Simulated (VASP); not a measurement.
Runs of VASP 6.6.1 on BAs. The structure is that of space group I-4m2 (No. 119), or close to it. The cells are those of the table. 

| cell | gap on the mesh (eV) | pressure (GPa) |
| --- | --- | --- |
| a = 3.586, b = 3.586, c = 3.653 Å, angles 59.4, 59.4, 61.2°, 2 atoms | (b) | -18.2 |
| a = 3.385, b = 3.385, c = 3.518 Å, angles 58.7, 58.7, 62.6°, 2 atoms | 0.23 | -4.8 |
| a = 3.451, b = 3.451, c = 3.518 Å, angles 59.4, 59.4, 61.3°, 2 atoms | 0.87 | -9.3 |
| a = 3.321, b = 3.321, c = 3.518 Å, angles 58.0, 58.0, 64.0°, 2 atoms | none | 0.8 |
| a = 3.456, b = 3.456, c = 3.247 Å, angles 62.0, 62.0, 56.0°, 2 atoms | 0.43 | (a) |

Alike in all rows: task single point; level r2SCAN; potentials or basis VASP PAW PBE potentials, release 64 (B, As); no spin polarisation; k mesh 10 × 10 × 10; cutoff (eV) 520; smearing gaussian 0.05 eV.

Task: Estimate the missing entries.

Result: (a) 1.0; (b) 1.04.

Caveats: the PAW data sets were made with another functional, which shifts forces and pressure a little; semilocal functionals underestimate gaps, and a narrow one can read as zero (at least some runs); the stress differs along the axes, from -20 to -14 GPa (at least some runs); the stress differs along the axes, from -10 to 5 GPa (at least some runs); the stress differs along the axes, from -12 to -4 GPa (at least some runs); the stress differs along the axes, from -7 to 16 GPa (at least some runs); the stress differs along the axes, from -20 to 11 GPa (at least some runs).

A k mesh can miss the band edges, and the runs leave out spin-orbit coupling on As.

A gap of «none» marks levels without a gap at the run's occupations.

Cost: 5 timed runs behind this (r2SCAN single point; inputs of 2 atoms) took 1.7 to 2.1 min of wall time each (median 2 min), on one MPI rank of AMD EPYC 7R13 (Zen 3). Launch command: `mpirun -np 1 vasp_std > vasp.out`. The hosts were shared with other jobs, which can slow a run.
